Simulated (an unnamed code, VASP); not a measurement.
Two plane-wave programs on Ba2SrP2

The input INCAR:

```
SYSTEM = Ba2SrP2
PREC = Accurate ; ENCUT = 520
EDIFF = 1E-7 ; ISMEAR = 0
SIGMA = 0.1 ; LREAL = .FALSE.
LASPH = .TRUE. ; NELM = 60
ALGO = Normal ; ISIF = 2
LWAVE = .FALSE. ; LCHARG = .FALSE.
GGA = PE ; NBANDS = 51
```

KPOINTS

```
Automatic mesh
0
G
  2 2 2
  0 0 0
```

File POSCAR:

```
Ba2SrP2
1.0
    0.0000000000      0.0000000000      7.0435927864
    8.1445795172      0.0000000000      0.0000000000
   -4.0722897586      6.2718737373     -3.5217963932
Ba Sr P
4 2 4
Direct
    0.3532019770      0.4866670137      0.7064039540
    0.1467980230      0.7802630597      0.2935960460
    0.8532019770      0.2197369403      0.7064039540
    0.6467980230      0.5133329863      0.2935960460
    0.2500000000      0.0000000000      0.0000000000
    0.7500000000      0.0000000000      0.0000000000
    0.3889907945      0.1358508733      0.7779815889
    0.6110092055      0.8641491267      0.2220184111
    0.8889907945      0.6421307156      0.7779815889
    0.1110092055      0.3578692844      0.2220184111
```

Input for the unnamed code:

```yaml
crystal:
  lattice:
    - [0.0, 0.0, 7.0435927864]
    - [8.1445795172, 0.0, 0.0]
    - [-4.0722897586, 6.2718737373, -3.5217963932]
  atoms:
    - { symbol: Ba, position: [0.353201977, 0.4866670137, 0.706403954] }
    - { symbol: Ba, position: [0.146798023, 0.7802630597, 0.293596046] }
    - { symbol: Ba, position: [0.853201977, 0.2197369403, 0.706403954] }
    - { symbol: Ba, position: [0.646798023, 0.5133329863, 0.293596046] }
    - { symbol: Sr, position: [0.25, 0.0, 0.0] }
    - { symbol: Sr, position: [0.75, 0.0, 0.0] }
    - { symbol: P, position: [0.3889907945, 0.1358508733, 0.7779815889] }
    - { symbol: P, position: [0.6110092055, 0.8641491267, 0.2220184111] }
    - { symbol: P, position: [0.8889907945, 0.6421307156, 0.7779815889] }
    - { symbol: P, position: [0.1110092055, 0.3578692844, 0.2220184111] }
basis:
  ecutwfc: 420
kpoints:
  mp_grid: { grid: [2, 2, 2] }
hamiltonian:
  xc: pbe
scf:
  occupations: { method: gaussian, width: 0.1 }
  lower_state_search: "off"
output:
  forces: true
  stress: true
  eigenvalues: true
```

Alike in both runs: task single point; functional PBE; k mesh 2 × 2 × 2; occupations gaussian, width 0.1 eV; no spin polarisation.

|  | VASP | unnamed code |
| --- | --- | --- |
| version | VASP 6.6.1 | unnamed code |
| potentials or method | VASP PAW PBE potentials, release 64 (Ba_sv, Sr_sv, P) | scalar-relativistic, plane waves, PAW |
| plane-wave cutoff (eV) | 520 | 420 |
| valence electrons in the cell | 80 | 80 |

|  | VASP | unnamed code | unnamed code less VASP |
| --- | --- | --- | --- |
| gap on the k mesh at the Fermi level (eV) | 0.58 | 0.62 | +0.041 |
| least direct gap on the mesh (eV) | 0.58 | 0.62 | +0.041 |
| pressure (GPa) | 0.3 | 0.0 | -0.34 |
| traceless stress, the component that is largest in VASP (GPa) | -0.34 | -0.19 | +0.151 |
| rms of the force components (eV/Å) | 0.017 | 0.011 | -0.0063 |

Atom by atom the forces differ by 0.012 eV/Å (rms over components). With one functional, cell and mesh, what is left measures potentials, basis and numerics.

The k mesh is coarse, so the values compare programs but aren't converged. Spin-orbit coupling is off throughout.

How long it took:

- unnamed code: 2.3 s of wall time on 1 thread of an AMD EPYC 9R45 (Zen 5), started by `dft run input.yaml --threads 1 --pin off --max-ram 2560MiB --backend cpu --events-out ev --progress --plain --runs-dir out`.

Each time is that of a single run on a shared host, so it is rough. A time includes anything else that the run computed. The unnamed code was a development build.
